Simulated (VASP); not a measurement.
# Pd (P6/mmm) in VASP: notebook, part 2 of 2

VASP 6.6.1. The steps go on from the part before.

## (3) Single point, RPBE (18.11 Å³/atom)

This run uses another cell than the first one, of 18.11 Å³/atom.

INCAR reads:

```
SYSTEM = Pd
PREC     = Accurate       ! precision mode
ENCUT    = 520            ! plane-wave cutoff, eV
EDIFF    = 1E-7           ! SCF threshold, eV
ISMEAR   = -1             ! smearing method
SIGMA    = 0.1            ! smearing width, eV
LREAL    = .FALSE.        ! projectors in reciprocal space
LASPH    = .TRUE.         ! aspherical terms in the spheres
NELM     = 60             ! most SCF steps
ALGO     = Normal         ! electronic algorithm
ISIF     = 2              ! what is computed and relaxed
LWAVE    = .FALSE.        ! write WAVECAR
LCHARG   = .FALSE.        ! write CHGCAR
GGA      = RP             ! functional
NBANDS   = 22             ! bands
```

KPOINTS reads:

```
regular mesh
0
G
  9 9 13
  0 0 0
```

POSCAR reads:

```
Pd
1.0
    4.7234996007      0.0000000000      0.0000000000
   -2.3617498004      4.0906706489      0.0000000000
    0.0000000000      0.0000000000      2.8110489328
Pd
3
Direct
    0.0000000000      0.0000000000      1.0000000000
    0.3333333333      0.6666666667      0.5000000000
    0.6666666667      0.3333333333      0.5000000000
```

Potentials or basis: VASP PAW PBE potentials, release 64 (Pd).

Launch:

```sh
> cat potpaw_PBE.64/Pd/POTCAR > POTCAR
> mpirun -np 1 vasp_std > vasp.out
```

OUTCAR:

```text
SYSTEM = Pd
   PREC = Accurate
   ENCUT = 520
   EDIFF = 1E-7
   ISMEAR = -1
   LREAL = .FALSE.
   LASPH = .TRUE.
   NELM = 60
   ISIF = 2
   GGA = RP

 ion  position               nearest neighbor table
   1  0.000  0.000  0.000-   2 3.07   3 3.07   2 3.07   3 3.07   2 3.07   2 3.07   3 3.07   3 3.07
                             3 3.07   3 3.07   2 3.07   2 3.07
   2  0.333  0.667  0.500-   3 2.73   3 2.73   3 2.73   1 3.07   1 3.07   1 3.07   1 3.07   1 3.07
                             1 3.07
   3  0.667  0.333  0.500-   2 2.73   2 2.73   2 2.73   1 3.07   1 3.07   1 3.07   1 3.07   1 3.07
                             1 3.07

  LATTYP: Found a hexagonal cell.
 ALAT       =     4.7234996007
 C/A-ratio  =     0.5951199683

  Lattice vectors:

 A1 = (   4.7234996007,   0.0000000000,   0.0000000000)
 A2 = (  -2.3617498004,   4.0906706489,   0.0000000000)
 A3 = (   0.0000000000,   0.0000000000,   2.8110489328)

Analysis of symmetry for initial positions (statically):
=====================================================================
 Subroutine PRICEL returns:
 Original cell was already a primitive cell.

 Routine SETGRP: Setting up the symmetry group for a
 hexagonal supercell.

 Subroutine GETGRP returns: Found 24 space group operations
 (whereof 24 operations were pure point group operations)
 out of a pool of 24 trial point group operations.

The static configuration has the point symmetry D_6h.

Analysis of symmetry for dynamics (positions and initial velocities):
=====================================================================
 Subroutine PRICEL returns:
 Original cell was already a primitive cell.

 Routine SETGRP: Setting up the symmetry group for a
 hexagonal supercell.

 Subroutine GETGRP returns: Found 24 space group operations
 (whereof 24 operations were pure point group operations)
 out of a pool of 24 trial point group operations.

The dynamic configuration has the point symmetry D_6h.

 Subroutine INISYM returns: Found 24 space group operations
 (whereof 24 operations are pure point group operations),
 and found     1 'primitive' translations

----------------------------------------------------------------------------------------

                                     Primitive cell

  volume of cell :      54.3159

  direct lattice vectors                    reciprocal lattice vectors
     4.723499601  0.000000000  0.000000000     0.211707438  0.122229346  0.000000000
    -2.361749800  4.090670649  0.000000000     0.000000000  0.244458693  0.000000000
     0.000000000  0.000000000  2.811048933     0.000000000  0.000000000  0.355739094

  length of vectors
     4.723499601  4.723499601  2.811048933     0.244458693  0.244458693  0.355739094

  position of ions in fractional coordinates (direct lattice)
     0.000000000  0.000000000  0.000000000
     0.333333333  0.666666667  0.500000000
     0.666666667  0.333333333  0.500000000

  ion indices of the primitive-cell ions
   primitive index   ion index
                 1           1
                 2           2
                 3           3

----------------------------------------------------------------------------------------

 KPOINTS: regular mesh

Automatic generation of k-mesh.
 Grid dimensions read from file:
 generate k-points for:    9    9   13

 Generating k-lattice:

  Cartesian coordinates                     Fractional coordinates (reciprocal lattice)
     0.023523049  0.013581038  0.000000000     0.111111111  0.000000000  0.000000000
     0.000000000  0.027162077  0.000000000     0.000000000  0.111111111  0.000000000
     0.000000000  0.000000000  0.027364546     0.000000000  0.000000000  0.076923077

  Length of vectors
     0.027162077  0.027162077  0.027364546

  Shift w.r.t. Gamma in fractional coordinates (k-lattice)
     0.000000000  0.000000000  0.000000000

 Subroutine IBZKPT returns following result:
 ===========================================

 Found     84 irreducible k-points:

 Following reciprocal coordinates:
            Coordinates               Weight
  0.000000  0.000000  0.000000      1.000000
  0.111111 -0.000000  0.000000      6.000000
  0.222222 -0.000000  0.000000      6.000000
  0.333333 -0.000000  0.000000      6.000000
  0.444444 -0.000000  0.000000      6.000000
  0.111111  0.111111  0.000000      6.000000
[... 16 lines left out ...]
  0.333333  0.222222  0.076923     24.000000
  0.333333  0.333333  0.076923      4.000000
 [... further k-points ...]
   k-points           NKPTS =     84   k-points in BZ     NKDIM =     84   number of bands    NBANDS=     22
   number of dos      NEDOS =    301   number of ions     NIONS =      3
   total plane-waves  NPLWV =  31104
   dimension x,y,z NGX =    36 NGY =   36 NGZ =   24
   dimension x,y,z NGXF=    72 NGYF=   72 NGZF=   48
   ions per type =               3
   NGX,Y,Z   is equivalent  to a cutoff of  12.67, 12.67, 14.19 a.u.
   NGXF,Y,Z  is equivalent  to a cutoff of  25.34, 25.34, 28.39 a.u.
 SYSTEM =  Pd
   PREC   = accura    normal or accurate (medium, high low for compatibility)
   ISTART =      0    job   : 0-new  1-cont  2-samecut
   ICHARG =      2    charge: 1-file 2-atom 10-const
   ISPIN  =      1    spin polarized calculation?
   LNONCOLLINEAR =      F non collinear calculations
   LSORBIT =      F    spin-orbit coupling
   LASPH  =      T    aspherical Exc in radial PAW
   ENCUT  =  520.0 eV  38.22 Ry    6.18 a.u.   8.78  8.78  5.23*2*pi/ulx,y,z
   NELM   =     60;   NELMIN=  2; NELMDL= -5     # of ELM steps
   EDIFF  = 0.1E-06   stopping-criterion for ELM
   LREAL  =      F    real-space projection
   EDIFFG = 0.1E-05   stopping-criterion for IOM
   NSW    =      0    number of steps for IOM
   IBRION =     -1    ionic relax: 0-MD 1-quasi-New 2-CG
   NFREE  =      0    steps in history (QN), initial steepest desc. (CG)
   ISIF   =      2    stress and relaxation
   ISYM   =      2    0-nonsym 1-usesym 2-fastsym
   POTIM  = 0.5000    time-step for ionic-motion
   TEBEG  =    0.0;   TEEND  =   0.0 temperature during run
   PSTRESS=    0.0 pullay stress
   NELECT =      30.0000    total number of electrons
   NUPDOWN=      -1.0000    fix difference up-down
   EMIN   =  10.00;   EMAX   =-10.00  energy-range for DOS
   EFERMI =   0.00;   METHOD = LEGACY
   ISMEAR =    -1;   SIGMA  =   0.10  broadening in eV -4-tet -1-fermi 0-gaus
   EFERMI_NEDOS =   21; number of points for ismear=-14 and -15
   IALGO  =     38    algorithm
   IMIX   =      4    mixing-type and parameters
     AMIX     =   0.40;   BMIX     =  1.00
     AMIX_MAG =   1.60;   BMIX_MAG =  1.00
  volume/ion in A,a.u.               =      18.11       122.18
  Fermi-wavevector in a.u.,A,eV,Ry     =   1.343197  2.538274 24.547327  1.804178
  Thomas-Fermi vector in A             =   2.471290
   LORBIT       =      0    0 simple, 1 ext, 2 COOP (PROOUT), +10 PAW based schemes
   GGA     = RP    functional components
   LHFCALC =     F    Hartree Fock is set to
   AEXX    =    0.0000 exact exchange contribution
   IVDW    =     0    specifies the selected vdW correction
   LEPSILON=     F    determine dielectric tensor
   LRPA    =     F    only Hartree local field effects (RPA)
 non-spin polarized calculation
  energy-cutoff  :      520.00
  volume of cell :       54.32
 maximum number of plane-waves:      1498
 NGX is ok and might be reduce to    36

 number of electron      29.9999996 magnetization

 Free energy of the ion-electron system (eV)
  ---------------------------------------------------
  ext. energy  EPLUGINS =         0.00000000
  ---------------------------------------------------
  free energy    TOTEN  =       -13.45220248 eV

  energy without entropy =      -13.24270836  energy(sigma->0) =      -13.34745542

 E-fermi :   6.8702     XC(G=0): -11.8032

 val. band max:        6.8682276964   @ k =   0.4444  -0.0000   0.4615
 cond. band min:       6.8765578889   @ k =   0.4444   0.1111   0.4615
 fundamental gap:      0.0083301925
 Fermi energy:         6.8702487852

 k-point     1 :       0.0000    0.0000    0.0000
  band No.  band energies     occupation
      1       1.2025      2.00000
      2       3.0379      2.00000
      3       4.1546      2.00000
      4       4.4636      2.00000
      5       4.4798      2.00000
      6       4.4798      2.00000
[... 14 lines left out ...]
     21      13.8493      0.00000
     22      14.1402      0.00000
[... 552 lines left out ...]
  band No.  band energies     occupation
      1       2.8354      2.00000
      2       3.2876      2.00000
      3       3.2876      2.00000
      4       3.9339      2.00000
      5       3.9339      2.00000
      6       4.2749      2.00000
[... 14 lines left out ...]
     21      17.3823      0.00000
     22      22.7933      0.00000

 [... further k-points ...]
[... 5 lines left out ...]
  --------------------------------------------------------------------------------------
  -------------------------------------------------------------------------------------
  Total       -3.8822799     -3.8822799     -3.8361604      0.0000000     -0.0000000     -0.0000000
  in kB     -114.5171732   -114.5171732   -113.1567675      0.0000000     -0.0000000     -0.0000000
  external PRESSURE =    -114.0637046 kB  Pullay stress =       0.0000000 kB

 VOLUME and BASIS-vectors are now :
 -----------------------------------------------------------------------------
  energy-cutoff  :      520.00
  volume of cell :       54.32
      direct lattice vectors                 reciprocal lattice vectors
     4.723499601  0.000000000  0.000000000     0.211707438  0.122229346  0.000000000
    -2.361749800  4.090670649  0.000000000     0.000000000  0.244458693  0.000000000
     0.000000000  0.000000000  2.811048933     0.000000000  0.000000000  0.355739094

 POSITION                                       TOTAL-FORCE (eV/Angst)
 -----------------------------------------------------------------------------------
      0.00000      0.00000      0.00000        -0.000000     -0.000000     -0.000000
     -0.00000      2.72711      1.40552        -0.000000      0.000000      0.000000
      2.36175      1.36356      1.40552         0.000000     -0.000000     -0.000000
 -----------------------------------------------------------------------------------
    total drift:                                0.000000      0.000000     -0.000000

  FREE ENERGIE OF THE ION-ELECTRON SYSTEM (eV)
  ---------------------------------------------------
  free  energy   TOTEN  =       -13.4522024812 eV

  energy  without entropy=      -13.2427083559  energy(sigma->0) =      -13.34745542
```

Wall time 35 s (1 thread of Intel Xeon 6975P-C (Granite Rapids), shared host); peak memory 0.22 GiB.

What came out:

```yaml
Free_energy: -13.4522 eV
Pressure: -11.4 GPa
Band_gap_on_the_k_mesh: zero (bands 15 and 16 overlap by 0.64 eV)
```

Levels at points of the mesh, in eV from the Fermi level:
```tsv
k point	band 13	band 14	band 15	band 16	band 17	band 18	band 19	band 20
(0.00, 0.00, 0.00)	-1.09	-1.09	0.04	0.04	6.64	6.64	6.65	6.65
```

Caveat: the cell stands under tension; the PAW data sets were made with another functional, which shifts forces and pressure a little.

## (4) Single point, RPBE

This run uses another cell than the first one, of 16.17 Å³/atom.

INCAR reads:

```
SYSTEM = Pd
PREC = Accurate
ENCUT = 520
EDIFF = 1E-7
ISMEAR = -1
SIGMA = 0.1
LREAL = .FALSE.
LASPH = .TRUE.
NELM = 80
ALGO = Normal
ISIF = 2
LWAVE = .FALSE.
LCHARG = .FALSE.
GGA = RP
NBANDS = 22
```

KPOINTS reads:

```
Automatic mesh
0
G
  11 11 15
  0 0 0
```

POSCAR reads:

```
Pd
1.0
    4.5483918788      0.0000000000      0.0000000000
   -2.2741959394      3.9390229134      0.0000000000
    0.0000000000      0.0000000000      2.7068388309
Pd
3
Direct
    0.0000000000      0.0000000000      1.0000000000
    0.3333333333      0.6666666667      0.5000000000
    0.6666666667      0.3333333333      0.5000000000
```

Launch:

```sh
> cat potpaw_PBE.64/Pd/POTCAR > POTCAR
> mpirun -np 1 vasp_std > vasp.out
```

It took 40 s on 1 thread of Intel Xeon 6975P-C (Granite Rapids), shared host; peak memory 0.23 GiB.

The run converged. Its results:

- Free energy: -13.6895 eV
- Pressure: -0.2 GPa
- Band gap on the k mesh: zero (bands 15 and 16 overlap by 0.79 eV)

Stress tensor (GPa, compression positive):
```
-0.28  0.00  0.00
 0.00 -0.28  0.00
 0.00  0.00 -0.10
```

Levels at points of the mesh, in eV from the Fermi level:
| k point | band 11 | band 12 | band 13 | band 14 | band 15 | band 16 | band 17 | band 18 | band 19 | band 20 |
| --- | --- | --- | --- | --- | --- | --- | --- | --- | --- | --- |
| (0.00, 0.00, 0.00) | -1.42 | -1.42 | -1.29 | -1.29 | 0.08 | 0.08 | 7.14 | 7.14 | 7.15 | 7.15 |

Caveat: the PAW data sets were made with another functional, which shifts forces and pressure a little.

## (5) Relaxation of cell and atoms, RPBE

This run uses another cell than the first one, of 14.71 Å³/atom.

INCAR reads:

```
SYSTEM = Pd
PREC = Accurate
ENCUT = 600
EDIFF = 1E-7
ISMEAR = -1
SIGMA = 0.1
LREAL = .FALSE.
LASPH = .TRUE.
NELM = 80
ALGO = Normal
ISIF = 3
LWAVE = .FALSE.
LCHARG = .FALSE.
GGA = RP
IBRION = 2
NSW = 80
EDIFFG = -0.01
```

KPOINTS reads:

```
Automatic mesh
0
G
  8 8 12
  0 0 0
```

POSCAR reads:

```
Pd
1.0
    4.3646624039      0.0000000000      0.0000000000
   -2.1823312020      3.7799085207      0.0000000000
    0.0000000000      0.0000000000      2.6755380536
Pd
3
Direct
    0.0000000000      0.0000000000      0.0000000000
    0.3333333333      0.6666666667      0.5000000000
    0.6666666667      0.3333333333      0.5000000000
```

Launch:

```sh
> cat potpaw_PBE.64/Pd/POTCAR > POTCAR
> mpirun -np 1 vasp_std > vasp.out
```

Run time: 2.2 min. Hardware: 1 thread of Intel Xeon 6975P-C (Granite Rapids), shared host; peak memory 0.22 GiB.

The run converged. Its results:

```yaml
Free_energy: -13.6893 eV
Relaxed_volume: 16.12 Å³/atom
Relaxed_cell: a = 4.544 Å, b = 4.544 Å, c = 2.705 Å, α = 90.00°, β = 90.00°, γ = 120.00°
Space_group_after_relaxing_to_0.1_Å: P6/mmm (No. 191)
Energy_gained_by_relaxing: 73.8 meV/atom
Ionic_steps: 9
Pressure_after_relaxing: 0.0 GPa
Band_gap_on_the_k_mesh: zero (bands 15 and 16 overlap by 0.85 eV)
```

The path:
```
step  energy change (eV)  largest force (eV/Å)  pressure (GPa)  volume (Å³)
   1              0.0000                0.0000           16.74        44.14
   2              0.0501                0.0000          -11.91        54.68
   3             -0.2175                0.0000           -0.65        48.62
   4             -0.2177                0.0000           -0.39        48.52
   5             -0.2176                0.0000           -0.13        48.43
   6             -0.2212                0.0000            0.22        48.29
   7             -0.2212                0.0000            0.25        48.29
   8             -0.2212                0.0000           -0.19        48.44
   9             -0.2213                0.0000            0.01        48.37
```

Final structure:
```
CELL_PARAMETERS angstrom
4.54394 0.00000 0.00000
-2.27197 3.93517 0.00000
0.00000 0.00000 2.70486
ATOMIC_POSITIONS crystal
Pd 0.00000 0.00000 0.00000
Pd 0.33333 0.66667 0.50000
Pd 0.66667 0.33333 0.50000
```

Levels at points of the mesh, in eV from the Fermi level:
```csv
k point,band 13,band 14,band 15,band 16,band 17,band 18
"(0.00, 0.00, 0.00)",-1.30,-1.30,0.08,0.08,7.15,7.15
"(0.50, 0.00, 0.00)",-0.35,-0.34,-0.26,-0.05,0.14,1.46
"(0.00, 0.00, 0.50)",-0.20,-0.20,0.61,2.28,3.02,9.16
"(0.50, 0.00, 0.50)",-0.40,0.08,0.35,2.94,3.13,6.22
```

Caveat: the PAW data sets were made with another functional, which shifts forces and pressure a little.

## (6) Summary

```tsv
task	cell	k mesh	cutoff (eV)	gap on the mesh (eV)	pressure (GPa)
single point	a = 4.667, b = 4.667, c = 2.777 Å, angles 90.0, 90.0, 120.0°, 3 atoms	9 × 9 × 13	520	none	-8.6
single point	a = 4.723, b = 4.723, c = 2.811 Å, angles 90.0, 90.0, 120.0°, 3 atoms	9 × 9 × 13	520	none	-11.4
single point	a = 4.548, b = 4.548, c = 2.707 Å, angles 90.0, 90.0, 120.0°, 3 atoms	11 × 11 × 15	520	none	-0.2
relaxation of cell and atoms	relaxed from a = 4.365, b = 4.365, c = 2.676 Å, angles 90.0, 90.0, 120.0°, 3 atoms	8 × 8 × 12	600	none	0.0
```

Alike in all rows: level RPBE; potentials or basis VASP PAW PBE potentials, release 64 (Pd); no spin polarisation; smearing fermi-dirac 0.1 eV.

Caveats: the PAW data sets were made with another functional, which shifts forces and pressure a little; the cell stands under tension (at least some runs).

Total energies depend on the potentials used, so only differences within one code and one set of settings carry meaning.
